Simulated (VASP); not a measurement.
# PbC2 (I4/mmm) in VASP: notebook, part 2 of 2

VASP 6.6.1.

### Step 3. Relaxation of cell and atoms, PBEsol

This run uses another cell than the first one, of 18.13 Å³/atom.

File INCAR:

```
SYSTEM = PbC2
ALGO = Normal ; EDIFF = 1E-6
EDIFFG = -0.005 ; ENCUT = 600
GGA = PS ; IBRION = 2
ISIF = 3 ; ISMEAR = 0
LASPH = .TRUE. ; LCHARG = .FALSE.
LREAL = .FALSE. ; LWAVE = .FALSE.
NELM = 100 ; NSW = 100
PREC = Accurate ; SIGMA = 0.02
```

File KPOINTS:

```
k-points
0
G
  10 10 10
  0 0 0
```

File POSCAR:

```
PbC2
1.0
   -2.0198241606      2.0198241606      3.3326658333
    2.0198241606     -2.0198241606      3.3326658333
    2.0198241606      2.0198241606     -3.3326658333
Pb C
1 2
Direct
    0.0000000000      0.0000000000      0.0000000000
    0.5951145270      0.5951145270      0.0000000000
    0.4048854730      0.4048854730      0.0000000000
```

Potentials or basis: VASP PAW PBE potentials, release 64 (Pb_d, C).

Started as:

```bash
$ cat potpaw_PBE.64/Pb_d/POTCAR potpaw_PBE.64/C/POTCAR > POTCAR
$ mpirun -np 1 vasp_std > vasp.out
```

OUTCAR:

```text
SYSTEM = PbC2
   EDIFF = 1E-6
   EDIFFG = -0.005
   ENCUT = 600
   GGA = PS
   IBRION = 2
   ISIF = 3
   ISMEAR = 0
   LASPH = .TRUE.
   LREAL = .FALSE.
   NELM = 100
   NSW = 100
   PREC = Accurate

 ion  position               nearest neighbor table
   1  0.000  0.000  0.000-   2 2.70   3 2.70   2 2.93   3 2.93   2 2.93   2 2.93   2 2.93   3 2.93
                             3 2.93   3 2.93
   2  0.595  0.595  0.000-   3 1.27   1 2.70   1 2.93   1 2.93   1 2.93   1 2.93
   3  0.405  0.405  0.000-   2 1.27   1 2.70   1 2.93   1 2.93   1 2.93   1 2.93

  LATTYP: Found a body centered tetragonal cell.
 ALAT       =     4.0396483212
 C/A-ratio  =     1.6499782002

  Lattice vectors:

 A1 = (  -2.0198241606,   2.0198241606,   3.3326658333)
 A2 = (   2.0198241606,  -2.0198241606,   3.3326658333)
 A3 = (   2.0198241606,   2.0198241606,  -3.3326658333)

Analysis of symmetry for initial positions (statically):
=====================================================================
 Subroutine PRICEL returns:
 Original cell was already a primitive cell.

 Routine SETGRP: Setting up the symmetry group for a
 body centered tetragonal supercell.

 Subroutine GETGRP returns: Found 16 space group operations
 (whereof 16 operations were pure point group operations)
 out of a pool of 16 trial point group operations.

The static configuration has the point symmetry D_4h.

Analysis of symmetry for dynamics (positions and initial velocities):
=====================================================================
 Subroutine PRICEL returns:
 Original cell was already a primitive cell.

 Routine SETGRP: Setting up the symmetry group for a
 body centered tetragonal supercell.

 Subroutine GETGRP returns: Found 16 space group operations
 (whereof 16 operations were pure point group operations)
 out of a pool of 16 trial point group operations.

The dynamic configuration has the point symmetry D_4h.

 Subroutine INISYM returns: Found 16 space group operations
 (whereof 16 operations are pure point group operations),
 and found     1 'primitive' translations

----------------------------------------------------------------------------------------

                                     Primitive cell

  volume of cell :      54.3850

  direct lattice vectors                    reciprocal lattice vectors
    -2.019824161  2.019824161  3.332665833     0.000000000  0.247546301  0.150030044
     2.019824161 -2.019824161  3.332665833     0.247546301  0.000000000  0.150030044
     2.019824161  2.019824161 -3.332665833     0.247546301  0.247546301  0.000000000

  length of vectors
     4.389309836  4.389309836  4.389309836     0.289461889  0.289461889  0.350083336

  position of ions in fractional coordinates (direct lattice)
     0.000000000  0.000000000  0.000000000
     0.595114527  0.595114527  0.000000000
     0.404885473  0.404885473  0.000000000

  ion indices of the primitive-cell ions
   primitive index   ion index
                 1           1
                 2           2
                 3           3

----------------------------------------------------------------------------------------

 KPOINTS: k-points

Automatic generation of k-mesh.
 Grid dimensions read from file:
[... 72 lines left out ...]
   ISYM   =      2    0-nonsym 1-usesym 2-fastsym
   POTIM  = 0.5000    time-step for ionic-motion
   TEBEG  =    0.0;   TEEND  =   0.0 temperature during run
   PSTRESS=    0.0 pullay stress
   NELECT =      22.0000    total number of electrons
   NUPDOWN=      -1.0000    fix difference up-down
   EMIN   =  10.00;   EMAX   =-10.00  energy-range for DOS
   EFERMI =   0.00;   METHOD = LEGACY
   ISMEAR =     0;   SIGMA  =   0.02  broadening in eV -4-tet -1-fermi 0-gaus
   EFERMI_NEDOS =   21; number of points for ismear=-14 and -15
   IALGO  =     38    algorithm
   IMIX   =      4    mixing-type and parameters
     AMIX     =   0.40;   BMIX     =  1.00
     AMIX_MAG =   1.60;   BMIX_MAG =  1.00
  volume/ion in A,a.u.               =      18.13       122.34
  Fermi-wavevector in a.u.,A,eV,Ry     =   1.210755  2.287994 19.945141  1.465926
  Thomas-Fermi vector in A             =   2.346291
   LORBIT       =      0    0 simple, 1 ext, 2 COOP (PROOUT), +10 PAW based schemes
   GGA     = PS    functional components
   LHFCALC =     F    Hartree Fock is set to
   AEXX    =    0.0000 exact exchange contribution
   IVDW    =     0    specifies the selected vdW correction
   LEPSILON=     F    determine dielectric tensor
   LRPA    =     F    only Hartree local field effects (RPA)
 conjugate gradient relaxation of ions
 non-spin polarized calculation
 Gauss-broadening in eV      SIGMA  =   0.02
  energy-cutoff  :      600.00
  volume of cell :       54.38
 maximum number of plane-waves:      1840
   NGX = 17   NGY = 17   NGZ = 17

--------------------------------------- Ionic step        1  -------------------------------------------

 number of electron      22.0000001 magnetization

 Free energy of the ion-electron system (eV)
  ---------------------------------------------------
  ext. energy  EPLUGINS =         0.00000000
  ---------------------------------------------------
  free energy    TOTEN  =       -19.32869269 eV

  energy without entropy =      -19.32869269  energy(sigma->0) =      -19.32869269

------------------------ aborting loop because EDIFF is reached ----------------------------------------

  FORCE on cell =-STRESS in cart. coord.  units (eV):
  Direction    XX          YY          ZZ          XY          YZ          ZX
  --------------------------------------------------------------------------------------
  -------------------------------------------------------------------------------------
  Total        0.0849403      0.0849403      0.2351146      0.0000000     -0.0000000      0.0000000
  in kB        2.5023343      2.5023343      6.9264587      0.0000000     -0.0000000      0.0000000
  external PRESSURE =       3.9770425 kB  Pullay stress =       0.0000000 kB
[... 92 lines left out ...]
  FREE ENERGIE OF THE ION-ELECTRON SYSTEM (eV)
  ---------------------------------------------------
  free  energy   TOTEN  =       -19.3288364264 eV

  energy  without entropy=      -19.3288364264  energy(sigma->0) =      -19.32883643

[... ionic steps 4 to 21 ...]

--------------------------------------- Ionic step       22  -------------------------------------------

 number of electron      22.0000000 magnetization

------------------------ aborting loop because EDIFF is reached ----------------------------------------
[... 69 lines left out ...]
--------------------------------------- Ionic step       24  -------------------------------------------

 number of electron      22.0000000 magnetization

 Free energy of the ion-electron system (eV)
  ---------------------------------------------------
  ext. energy  EPLUGINS =         0.00000000
  ---------------------------------------------------
  free energy    TOTEN  =       -19.32897336 eV

  energy without entropy =      -19.32897336  energy(sigma->0) =      -19.32897336

 E-fermi :   4.2933     XC(G=0):  -9.9001

 val. band max:        4.1784046686   @ k =  -0.1000   0.1000   0.1000
 cond. band min:       5.8511597715   @ k =   0.5000  -0.0000   0.0000
 fundamental gap:      1.6727551029
 Fermi energy:         4.2932655360

 k-point     1 :       0.0000    0.0000    0.0000
  band No.  band energies     occupation
      1     -12.1601      2.00000
      2     -12.0942      2.00000
      3     -12.0517      2.00000
      4     -12.0437      2.00000
      5     -12.0437      2.00000
      6     -10.1120      2.00000
      7      -3.4818      2.00000
      8       0.3047      2.00000
      9       1.4895      2.00000
     10       1.4895      2.00000
     11       4.0378      2.00000
     12       7.7680      0.00000
     13       7.7680      0.00000
     14       7.8949      0.00000
[... 401 lines left out ...]
      2     -12.0885      2.00000
      3     -12.0545      2.00000
      4     -12.0251      2.00000
      5     -12.0103      2.00000
      6      -9.2763      2.00000
      7      -3.7251      2.00000
      8      -0.4123      2.00000
      9      -0.0659      2.00000
     10       1.2238      2.00000
     11       2.7493      2.00000
     12       6.7635      0.00000
     13       7.9035      0.00000
     14       8.0879      0.00000
     15       9.7604      0.00000

 [... further k-points ...]

------------------------ aborting loop because EDIFF is reached ----------------------------------------

  FORCE on cell =-STRESS in cart. coord.  units (eV):
  Direction    XX          YY          ZZ          XY          YZ          ZX
  --------------------------------------------------------------------------------------
  -------------------------------------------------------------------------------------
  Total        0.0020812      0.0020812     -0.0059353      0.0000000     -0.0000000      0.0000000
  in kB        0.0610391      0.0610391     -0.1740752      0.0000000     -0.0000000      0.0000000
  external PRESSURE =      -0.0173324 kB  Pullay stress =       0.0000000 kB
[... 18 lines left out ...]
  FREE ENERGIE OF THE ION-ELECTRON SYSTEM (eV)
  ---------------------------------------------------
  free  energy   TOTEN  =       -19.3289733628 eV

  energy  without entropy=      -19.3289733628  energy(sigma->0) =      -19.32897336

 reached required accuracy - stopping structural energy minimisation
```

Wall time 7.4 min (1 thread of AMD EPYC 9R45 (Zen 5), shared host); peak memory 0.24 GiB.

What came out:

* Free energy: -19.3290 eV
* Relaxed volume: 18.21 Å³/atom
* Relaxed cell: a = 4.395 Å, b = 4.395 Å, c = 4.395 Å, α = 125.19°, β = 125.19°, γ = 81.22°
* Space group after relaxing (to 0.1 Å): I4/mmm (No. 139)
* Energy gained by relaxing: 0.1 meV/atom
* Ionic steps: 24
* Pressure after relaxing: 0.0 GPa
* Band gap on the k mesh: 1.67 eV (least direct gap 2.34 eV)

The path:
| step | energy change (eV) | largest force (eV/Å) | pressure (GPa) | volume (Å³) |
| --- | --- | --- | --- | --- |
| 1 | 0.0000 | 0.1092 | 0.40 | 54.38 |
| 2 | 0.0063 | 0.9356 | -1.19 | 54.74 |
| 3 | -0.0001 | 0.0312 | 0.16 | 54.43 |
| 4 | -0.0003 | 0.0027 | 0.08 | 54.59 |
| 5 | -0.0003 | 0.0239 | 0.01 | 54.68 |
| 6 | -0.0003 | 0.0195 | -0.03 | 54.65 |
| 7 | -0.0003 | 0.0118 | -0.01 | 54.62 |
| 8 | -0.0003 | 0.0079 | 0.02 | 54.60 |
| 9 | -0.0003 | 0.0073 | 0.05 | 54.61 |
| 10 | -0.0003 | 0.0106 | 0.02 | 54.62 |
| 11 | -0.0003 | 0.0462 | -0.06 | 54.65 |
| 12 | -0.0003 | 0.0053 | -0.03 | 54.62 |
| 13 | -0.0003 | 0.0007 | -0.02 | 54.62 |
| 14 | -0.0003 | 0.0021 | -0.01 | 54.62 |
| 15 | -0.0003 | 0.0009 | 0.00 | 54.62 |
| 16 | -0.0003 | 0.0007 | 0.00 | 54.62 |
| 17 | -0.0003 | 0.0067 | 0.01 | 54.63 |
| 18 | -0.0003 | 0.0076 | 0.02 | 54.63 |
| 19 | -0.0003 | 0.0121 | 0.02 | 54.63 |
| 20 | -0.0003 | 0.0111 | 0.00 | 54.63 |
| 21 | -0.0003 | 0.0093 | 0.01 | 54.63 |
| 22 | -0.0003 | 0.0088 | 0.01 | 54.63 |
| 23 | -0.0003 | 0.0449 | -0.05 | 54.63 |
| 24 | -0.0003 | 0.0002 | 0.00 | 54.63 |

Final structure:
```
CELL_PARAMETERS angstrom
-2.02310 2.02310 3.33671
2.02310 -2.02310 3.33671
2.02310 2.02310 -3.33671
ATOMIC_POSITIONS crystal
Pb 0.00000 0.00000 0.00000
C 0.59513 0.59513 0.00000
C 0.40487 0.40487 0.00000
```

Caveat: the PAW data sets were made with another functional, which shifts forces and pressure a little; spin-orbit coupling is left out, which moves the levels of the heavy elements. A k mesh can miss the band edges.
